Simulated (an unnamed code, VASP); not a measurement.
Two plane-wave programs on GaN

Contents of POSCAR:

```
GaN
1.0
    0.1169054400      2.3088824399      2.3088824399
    2.3088824399      0.1169054400      2.3088824399
    2.3088824399      2.3088824399      0.1169054400
Ga N
1 1
Direct
    0.0000000000      0.0000000000      0.0000000000
    0.7500000000      0.7500000000      0.7500000000
```

INCAR.step1

```
ALGO     = Normal         # electronic algorithm
EDIFF    = 1E-4           # SCF threshold, eV
ENCUT    = 520            # plane-wave cutoff, eV
GGA      = PE             # functional
ISMEAR   = 0              # smearing method
LASPH    = True           # aspherical terms in the spheres
LCHARG   = False          # write CHGCAR
LREAL    = False          # projectors in reciprocal space
LWAVE    = True           # write WAVECAR
NBANDS   = 16             # bands
NELM     = 80             # most SCF steps
PREC     = Accurate       # precision mode
SIGMA    = 0.05           # smearing width, eV
```

The input INCAR.step2:

```
ALGO     = Normal         # electronic algorithm
EDIFF    = 1E-6           # SCF threshold, eV
ENCUT    = 520            # plane-wave cutoff, eV
ISIF     = 2              # what is computed and relaxed
ISMEAR   = 0              # smearing method
ISTART   = 1            
LASPH    = True           # aspherical terms in the spheres
LCHARG   = False          # write CHGCAR
LMIXTAU  = True         
LREAL    = False          # projectors in reciprocal space
LWAVE    = False          # write WAVECAR
METAGGA  = R2SCAN         # meta-GGA
NBANDS   = 16             # bands
NELM     = 80             # most SCF steps
PREC     = Accurate       # precision mode
SIGMA    = 0.05           # smearing width, eV
```

Contents of KPOINTS:

```
k-points
0
Gamma
  12 12 12
```

Input for the unnamed code:

```yaml
crystal:
  lattice:
    - [0.11690544, 2.3088824399, 2.3088824399]
    - [2.3088824399, 0.11690544, 2.3088824399]
    - [2.3088824399, 2.3088824399, 0.11690544]
  atoms:
    - { symbol: Ga, position: [0.0, 0.0, 0.0] }
    - { symbol: "N", position: [0.75, 0.75, 0.75] }
basis:
  ecutwfc: 500
kpoints:
  mp_grid: { grid: [12, 12, 12] }
hamiltonian:
  xc: r2scan
scf:
  occupations: { method: gaussian, width: 0.05 }
output:
  forces: true
  stress: true
  eigenvalues: true
```

Alike in both runs: task single point; functional r2SCAN; k mesh 12 × 12 × 12; occupations gaussian, width 0.05 eV; no spin polarisation.

|  | VASP | unnamed code |
| --- | --- | --- |
| version | VASP 6.6.1 | unnamed code |
| potentials or method | VASP PAW PBE potentials, release 64 (Ga_d, N), cutoff 520 eV | scalar-relativistic, plane waves, PAW |
| valence electrons in the cell | 18 | 18 |

|  | VASP | unnamed code | unnamed code less VASP |
| --- | --- | --- | --- |
| gap on the k mesh at the Fermi level (eV) | 1.87 | 1.88 | +0.011 |
| least direct gap on the mesh (eV) | 1.87 | 1.88 | +0.011 |
| pressure (GPa) | 2.6 | 1.6 | -0.97 |
| traceless stress, the component that is largest in VASP (GPa) | -9.71 | -9.59 | +0.128 |
| rms of the force components (eV/Å) | 0.313 | 0.289 | -0.0238 |

VASP's potentials were made for PBE, not for r2SCAN. Atom by atom the forces differ by 0.024 eV/Å (rms over components).

Run times:

|  | unnamed code | VASP |
| --- | --- | --- |
| wall time | 17 s | not given |
| run on | 1 thread | 1 core |
| processor | Intel Xeon Platinum 8259CL (Skylake/Cascade Lake) | Intel Xeon Platinum 8488C (Sapphire Rapids) |
| launch command | `dft run input.yaml --threads 1 --pin off --max-ram 2560MiB --backend cpu --events-out ev --progress --plain --runs-dir out` | `mpirun -np 1 vasp_std > vasp.out` |

Each run was timed once on a host shared with other jobs, which can slow it. A time includes anything else that the run computed. The unnamed code was a development build. These times show the scale of the cost.
